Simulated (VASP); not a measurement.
# Ir (Fm-3m) in VASP: notebook

Ir is run at these levels: r2SCAN; tasks: single point.

Program: VASP 6.6.1. These are calculated values, not measurements. Logs are shortened: lines on timing, memory, paths and dates and some standing lists are left out, and cuts for length are marked.

## 1. The cell of the first run

Symmetry: Fm-3m, No. 225, cubic system. Conventional cell: a = 3.844 Å, b = 3.844 Å, c = 3.844 Å, α = 90.00°, β = 90.00°, γ = 90.00°. Within 3.6 Å of Ir (site symmetry m-3m) lie 12 Ir at 2.72 Å.

## 2. Single point, r2SCAN (14.20 Å³/atom)

Contents of POSCAR:

```
Ir
1.0
    0.0000000000      1.9221825440      1.9221825440
    1.9221825440      0.0000000000      1.9221825440
    1.9221825440      1.9221825440      0.0000000000
Ir
1
Direct
    0.0000000000      0.0000000000      0.0000000000
```

Contents of INCAR.step1:

```
SYSTEM = Ir
  ALGO = Normal
  EDIFF = 1E-5
  ENCUT = 550
  GGA = PE
  GGA_COMPAT = .False.
  ISMEAR = 0
  LASPH = .True.
  LCHARG = .False.
  LREAL = .False.
  LWAVE = .True.
  NBANDS = 10
  NELM = 120
  PREC = Accurate
  SIGMA = 0.05
```

Contents of INCAR.step2:

```
SYSTEM = Ir
  ALGO = Normal
  EDIFF = 1E-6
  ENCUT = 550
  GGA_COMPAT = .False.
  ISIF = 2
  ISMEAR = 0
  ISTART = 1
  LASPH = .True.
  LCHARG = .False.
  LMIXTAU = .True.
  LREAL = .False.
  LWAVE = .False.
  METAGGA = R2SCAN
  NBANDS = 10
  NELM = 120
  PREC = Accurate
  SIGMA = 0.05
```

Contents of KPOINTS:

```
k-points
0
Gamma
  18 18 18
  0 0 0
```

Potentials or basis: VASP PAW PBE potentials, release 64 (Ir).

Started as:

```bash
$ cat potpaw_PBE.64/Ir/POTCAR > POTCAR
$ cp INCAR.step1 INCAR
$ mpirun -np 1 vasp_std > vasp.out
$ cp INCAR.step2 INCAR
$ mpirun -np 1 vasp_std > vasp.out
```

OUTCAR:

```text
SYSTEM = Ir
   EDIFF = 1E-6
   ENCUT = 550
   ISIF = 2
   ISMEAR = 0
   ISTART = 1
   LASPH = .True.
   LREAL = .False.
   METAGGA = R2SCAN
   NELM = 120
   PREC = Accurate

 ion  position               nearest neighbor table
   1  0.000  0.000  0.000-

  LATTYP: Found a face centered cubic cell.
 ALAT       =     3.8443650880

  Lattice vectors:

 A1 = (   0.0000000000,   1.9221825440,   1.9221825440)
 A2 = (   1.9221825440,   0.0000000000,   1.9221825440)
 A3 = (   1.9221825440,   1.9221825440,   0.0000000000)

Analysis of symmetry for initial positions (statically):
=====================================================================
 Subroutine PRICEL returns:
 Original cell was already a primitive cell.

 Routine SETGRP: Setting up the symmetry group for a
 face centered cubic supercell.

 Subroutine GETGRP returns: Found 48 space group operations
 (whereof 48 operations were pure point group operations)
 out of a pool of 48 trial point group operations.

The static configuration has the point symmetry O_h .

Analysis of symmetry for dynamics (positions and initial velocities):
=====================================================================
 Subroutine PRICEL returns:
 Original cell was already a primitive cell.

 Routine SETGRP: Setting up the symmetry group for a
 face centered cubic supercell.

 Subroutine GETGRP returns: Found 48 space group operations
 (whereof 48 operations were pure point group operations)
 out of a pool of 48 trial point group operations.

The dynamic configuration has the point symmetry O_h .

 Subroutine INISYM returns: Found 48 space group operations
 (whereof 48 operations are pure point group operations),
 and found     1 'primitive' translations

----------------------------------------------------------------------------------------

                                     Primitive cell

  volume of cell :      14.2041

  direct lattice vectors                    reciprocal lattice vectors
     0.000000000  1.922182544  1.922182544    -0.260120976  0.260120976  0.260120976
     1.922182544  0.000000000  1.922182544     0.260120976 -0.260120976  0.260120976
     1.922182544  1.922182544  0.000000000     0.260120976  0.260120976 -0.260120976

  length of vectors
     2.718376623  2.718376623  2.718376623     0.450542747  0.450542747  0.450542747

  position of ions in fractional coordinates (direct lattice)
     0.000000000  0.000000000  0.000000000

  ion indices of the primitive-cell ions
   primitive index   ion index
                 1           1

----------------------------------------------------------------------------------------

 KPOINTS: k-points

Automatic generation of k-mesh.
 Grid dimensions read from file:
 generate k-points for:   18   18   18

 Generating k-lattice:

  Cartesian coordinates                     Fractional coordinates (reciprocal lattice)
    -0.014451165  0.014451165  0.014451165     0.055555556  0.000000000  0.000000000
     0.014451165 -0.014451165  0.014451165     0.000000000  0.055555556  0.000000000
     0.014451165  0.014451165 -0.014451165     0.000000000  0.000000000  0.055555556

  Length of vectors
     0.025030153  0.025030153  0.025030153

  Shift w.r.t. Gamma in fractional coordinates (k-lattice)
     0.000000000  0.000000000  0.000000000

 Subroutine IBZKPT returns following result:
 ===========================================

 Found    195 irreducible k-points:

 Following reciprocal coordinates:
            Coordinates               Weight
  0.000000  0.000000  0.000000      1.000000
  0.055556  0.000000  0.000000      8.000000
  0.111111  0.000000  0.000000      8.000000
  0.166667  0.000000  0.000000      8.000000
  0.222222  0.000000  0.000000      8.000000
  0.277778  0.000000  0.000000      8.000000
[... 16 lines left out ...]
 -0.277778  0.055556  0.000000     24.000000
 -0.222222  0.055556  0.000000     24.000000
 [... further k-points ...]
   k-points           NKPTS =    195   k-points in BZ     NKDIM =    195   number of bands    NBANDS=     10
   number of dos      NEDOS =    301   number of ions     NIONS =      1
   total plane-waves  NPLWV =  13824
   dimension x,y,z NGX =    24 NGY =   24 NGZ =   24
   dimension x,y,z NGXF=    48 NGYF=   48 NGZF=   48
   ions per type =               1
   NGX,Y,Z   is equivalent  to a cutoff of  14.68, 14.68, 14.68 a.u.
   NGXF,Y,Z  is equivalent  to a cutoff of  29.36, 29.36, 29.36 a.u.
 SYSTEM =  Ir
   PREC   = accura    normal or accurate (medium, high low for compatibility)
   ISTART =      1    job   : 0-new  1-cont  2-samecut
   ICHARG =      0    charge: 1-file 2-atom 10-const
   ISPIN  =      1    spin polarized calculation?
   LNONCOLLINEAR =      F non collinear calculations
   LSORBIT =      F    spin-orbit coupling
   LASPH  =      T    aspherical Exc in radial PAW
   ENCUT  =  550.0 eV  40.42 Ry    6.36 a.u.   5.20  5.20  5.20*2*pi/ulx,y,z
   NELM   =    120;   NELMIN=  2; NELMDL=  0     # of ELM steps
   EDIFF  = 0.1E-05   stopping-criterion for ELM
   LREAL  =      F    real-space projection
   EDIFFG = 0.1E-04   stopping-criterion for IOM
   NSW    =      0    number of steps for IOM
   IBRION =     -1    ionic relax: 0-MD 1-quasi-New 2-CG
   NFREE  =      0    steps in history (QN), initial steepest desc. (CG)
   ISIF   =      2    stress and relaxation
   ISYM   =      2    0-nonsym 1-usesym 2-fastsym
   POTIM  = 0.5000    time-step for ionic-motion
   TEBEG  =    0.0;   TEEND  =   0.0 temperature during run
   PSTRESS=    0.0 pullay stress
   NELECT =       9.0000    total number of electrons
   NUPDOWN=      -1.0000    fix difference up-down
   EMIN   =  10.00;   EMAX   =-10.00  energy-range for DOS
   EFERMI =   0.00;   METHOD = LEGACY
   ISMEAR =     0;   SIGMA  =   0.05  broadening in eV -4-tet -1-fermi 0-gaus
   EFERMI_NEDOS =   21; number of points for ismear=-14 and -15
   IALGO  =     38    algorithm
   IMIX   =      4    mixing-type and parameters
     AMIX     =   0.40;   BMIX     =  1.00
     AMIX_MAG =   1.60;   BMIX_MAG =  1.00
  volume/ion in A,a.u.               =      14.20        95.85
  Fermi-wavevector in a.u.,A,eV,Ry     =   1.406105  2.657153 26.900498  1.977131
  Thomas-Fermi vector in A             =   2.528499
   LORBIT       =      0    0 simple, 1 ext, 2 COOP (PROOUT), +10 PAW based schemes
   METAGGA = R2SCAN    functional components
   LHFCALC =     F    Hartree Fock is set to
   AEXX    =    0.0000 exact exchange contribution
   IVDW    =     0    specifies the selected vdW correction
   LEPSILON=     F    determine dielectric tensor
   LRPA    =     F    only Hartree local field effects (RPA)
 non-spin polarized calculation
 Gauss-broadening in eV      SIGMA  =   0.05
  energy-cutoff  :      550.00
  volume of cell :       14.20
 maximum number of plane-waves:       444
 NGX is ok and might be reduce to    24

 number of electron       9.0000000 magnetization

 Free energy of the ion-electron system (eV)
  ---------------------------------------------------
  ext. energy  EPLUGINS =         0.00000000
  ---------------------------------------------------
  free energy    TOTEN  =       -52.36781858 eV

  energy without entropy =      -52.36665933  energy(sigma->0) =      -52.36723896

 E-fermi :  10.1563     XC(G=0): -15.3003

 val. band max:       10.1545327528   @ k =   0.5000   0.2222   0.1111
 cond. band min:      10.1664671115   @ k =  -0.3333   0.3333   0.0000
 fundamental gap:      0.0119343588
 Fermi energy:        10.1563160579

 k-point     1 :       0.0000    0.0000    0.0000
  band No.  band energies     occupation
      1      -1.3777      2.00000
      2       6.1315      2.00000
      3       6.1315      2.00000
      4       6.1315      2.00000
      5       8.8252      2.00000
      6       8.8252      2.00000
      7      25.2170      0.00000
      8      31.0571      0.00000
      9      31.0571      0.00000
     10      31.0571      0.00000

 k-point     2 :       0.0556    0.0000    0.0000
  band No.  band energies     occupation
      1      -1.2345      2.00000
      2       6.0542      2.00000
      3       6.1938      2.00000
      4       6.1938      2.00000
      5       8.7854      2.00000
      6       8.7854      2.00000
      7      25.4618      0.00000
      8      30.3153      0.00000
      9      31.2880      0.00000
     10      31.2880      0.00000

 k-point     3 :       0.1111    0.0000    0.0000
  band No.  band energies     occupation
      1      -0.8198      2.00000
      2       5.8557      2.00000
      3       6.3562      2.00000
      4       6.3562      2.00000
      5       8.6997      2.00000
      6       8.6997      2.00000
      7      26.1333      0.00000
      8      28.8212      0.00000
      9      31.9586      0.00000
     10      31.9586      0.00000

 k-point     4 :       0.1667    0.0000    0.0000
  band No.  band energies     occupation
      1      -0.1847      2.00000
      2       5.6313      2.00000
      3       6.5346      2.00000
      4       6.5346      2.00000
      5       8.6728      2.00000
      6       8.6728      2.00000
      7      26.9249      0.00000
      8      27.2931      0.00000
      9      33.0025      0.00000
     10      33.0025      0.00000
[... 222 lines left out ...]
 k-point    22 :      -0.3333    0.0556    0.0000
  band No.  band energies     occupation
      1       1.7969      2.00000
      2       6.1905      2.00000
      3       6.3309      2.00000
      4       6.6811      2.00000
      5       9.7246      2.00000
      6      10.6536      0.00000
      7      21.3965      0.00000
      8      26.2958      0.00000
      9      31.8030      0.00000
     10      33.9726      0.00000

 k-point    23 :      -0.2778    0.0556    0.0000
  band No.  band energies     occupation
      1       1.5103      2.00000
      2       5.8013      2.00000
      3       6.4201      2.00000
      4       6.5268      2.00000
      5       9.0736      2.00000
      6      10.0148      1.99994
      7      23.3396      0.00000
      8      27.2526      0.00000
      9      32.8662      0.00000
     10      35.1051      0.00000

 k-point    24 :      -0.2222    0.0556    0.0000
  band No.  band energies     occupation
      1       0.9227      2.00000
      2       5.4369      2.00000
      3       6.5822      2.00000
      4       6.6780      2.00000
      5       8.5578      2.00000
      6       9.4446      2.00000
      7      25.0984      0.00000
      8      27.8550      0.00000
      9      33.1825      0.00000
     10      34.5680      0.00000

 [... further k-points ...]

------------------------ aborting loop because EDIFF is reached ----------------------------------------

  FORCE on cell =-STRESS in cart. coord.  units (eV):
  Direction    XX          YY          ZZ          XY          YZ          ZX
  --------------------------------------------------------------------------------------
  -------------------------------------------------------------------------------------
  Total        0.2152379      0.2152379      0.2152379     -0.0000000      0.0000000      0.0000000
  in kB       24.2781411     24.2781411     24.2781411     -0.0000000      0.0000000      0.0000000
  external PRESSURE =      24.2781411 kB  Pullay stress =       0.0000000 kB

 VOLUME and BASIS-vectors are now :
 -----------------------------------------------------------------------------
  energy-cutoff  :      550.00
  volume of cell :       14.20
      direct lattice vectors                 reciprocal lattice vectors
     0.000000000  1.922182544  1.922182544    -0.260120976  0.260120976  0.260120976
     1.922182544  0.000000000  1.922182544     0.260120976 -0.260120976  0.260120976
     1.922182544  1.922182544  0.000000000     0.260120976  0.260120976 -0.260120976

 POSITION                                       TOTAL-FORCE (eV/Angst)
 -----------------------------------------------------------------------------------
      0.00000      0.00000      0.00000         0.000000      0.000000      0.000000
 -----------------------------------------------------------------------------------
    total drift:                               -0.000000      0.000000     -0.000000

  FREE ENERGIE OF THE ION-ELECTRON SYSTEM (eV)
  ---------------------------------------------------
  free  energy   TOTEN  =       -52.3678185840 eV

  energy  without entropy=      -52.3666593349  energy(sigma->0) =      -52.36723896
```

It took 77 s on 1 thread of Intel Xeon (Emerald Rapids), shared host; peak memory 0.17 GiB.

Results:

- Free energy: -52.3678 eV
- Pressure: 2.4 GPa
- Band gap on the k mesh: zero (an odd number of electrons rules out a gap without spin polarisation)

Caveat: the PAW data sets were made with another functional, which shifts forces and pressure a little; spin-orbit coupling is left out, which moves the levels of the heavy elements.

## 3. Single point, r2SCAN

This run uses another cell than the first one, of 14.55 Å³/atom.

Contents of POSCAR:

```
Ir
1.0
    0.0000000000      1.9378739755      1.9378739755
    1.9378739755      0.0000000000      1.9378739755
    1.9378739755      1.9378739755      0.0000000000
Ir
1
Direct
    0.0000000000      0.0000000000      0.0000000000
```

Contents of INCAR.step1:

```
SYSTEM = Ir
PREC = Accurate
ENCUT = 550
ISMEAR = 0
SIGMA = 0.05
LREAL = .False.
LASPH = .True.
NELM = 120
NBANDS = 10
GGA = PE
ALGO = Normal
EDIFF = 1E-5
LWAVE = .True.
LCHARG = .False.
GGA_COMPAT = .False.
```

Contents of INCAR.step2:

```
SYSTEM = Ir
PREC = Accurate
ENCUT = 550
EDIFF = 1E-6
ISMEAR = 0
SIGMA = 0.05
LREAL = .False.
LASPH = .True.
NELM = 120
ALGO = Normal
ISIF = 2
LWAVE = .False.
LCHARG = .True.
METAGGA = R2SCAN
LMIXTAU = .True.
LELF = .True.
LVHAR = .True.
NBANDS = 10
ISTART = 1
GGA_COMPAT = .False.
```

Contents of KPOINTS:

```
regular mesh
0
Gamma
  18 18 18
  0 0 0
```

Potentials or basis: VASP PAW PBE potentials, release 64 (Ir).

Started as:

```bash
$ cat potpaw_PBE.64/Ir/POTCAR > POTCAR
$ cp INCAR.step1 INCAR
$ mpirun -np 1 vasp_std > vasp.out
$ cp INCAR.step2 INCAR
$ mpirun -np 1 vasp_std > vasp.out
```

It took 92 s on 1 thread of Intel Xeon (Emerald Rapids), shared host; peak memory 0.17 GiB.

It converged, with:

* Free energy: -52.3630 eV
* Pressure: -6.5 GPa
* Band gap on the k mesh: zero (an odd number of electrons rules out a gap without spin polarisation)

Levels at points of the mesh, in eV from the Fermi level:
```csv
k point,band 1,band 2,band 3,band 4,band 5,band 6,band 7,band 8
"(0.00, 0.00, 0.00)",-11.26,-3.87,-3.87,-3.87,-1.29,-1.29,15.11,20.80
"(0.50, 0.00, 0.00)",-8.15,-4.02,-4.02,-0.67,0.84,0.84,7.32,14.74
"(0.50, 0.50, 0.00)",-7.92,-7.36,0.74,1.44,1.44,1.74,10.63,12.14
```

Caveat: the cell stands under tension; the PAW data sets were made with another functional, which shifts forces and pressure a little; spin-orbit coupling is left out, which moves the levels of the heavy elements.
